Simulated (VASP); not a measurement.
Set up this calculation in VASP 6.6.1, as the native input.

| Property | Result |
| --- | --- |
| Task | single point |
| Functional | PBEsol |
| Potentials or basis | VASP PAW PBE potentials, release 64 (Ga_d, N) |
| Cutoff | 520 eV |
| k mesh | 10 × 10 × 10 |
| Occupations | gaussian, width 0.05 eV |
| Spin | no spin polarisation |
| Dipole correction | no |
| Further INCAR settings | ALGO = Normal; EDIFF = 1e-07; NBANDS = 16 |

The structure of GaN lies in POSCAR:

```
GaN
1.0
    0.1267594092      2.2535006075      2.2535006075
    2.2535006075      0.1267594092      2.2535006075
    2.3802600167      2.3802600167      0.0000000000
Ga N
1 1
Direct
    0.0000000000      0.0000000000      0.0000000000
    0.7500000000      0.7500000000      0.7500000000
```

This cell differs from its parent crystal: strain +0.1125 x Voigt [0, 0, 0, 0, 0, 1].

One way to write it, as run:

INCAR

```
PREC = Accurate
ENCUT = 520
EDIFF = 1E-7
ISMEAR = 0
SIGMA = 0.05
LREAL = F
LASPH = T
NELM = 80
ALGO = Normal
ISIF = 2
LWAVE = F
LCHARG = F
GGA = PS
NBANDS = 16
```

KPOINTS

```
Automatic mesh
0
Gamma
  10 10 10
```

Potentials or basis: VASP PAW PBE potentials, release 64 (Ga_d, N).

Launch:

```console
$ cat potpaw_PBE.64/Ga_d/POTCAR potpaw_PBE.64/N/POTCAR > POTCAR
$ mpirun -np 1 vasp_std > vasp.out
```

Results of the run:

```json
{
  "Pressure": "1.9 GPa",
  "Largest force": "0.934 eV/Å",
  "Band gap on the k mesh": "1.22 eV, direct"
}
```

Caveat: the cell differs from its parent crystal (strain +0.1125 x Voigt [0, 0, 0, 0, 0, 1]); the PAW data sets were made with another functional, which shifts forces and pressure a little.

Wall time 47 s on 1 thread of Intel Xeon 8259CL (shared host), peak memory 0.19 GiB.
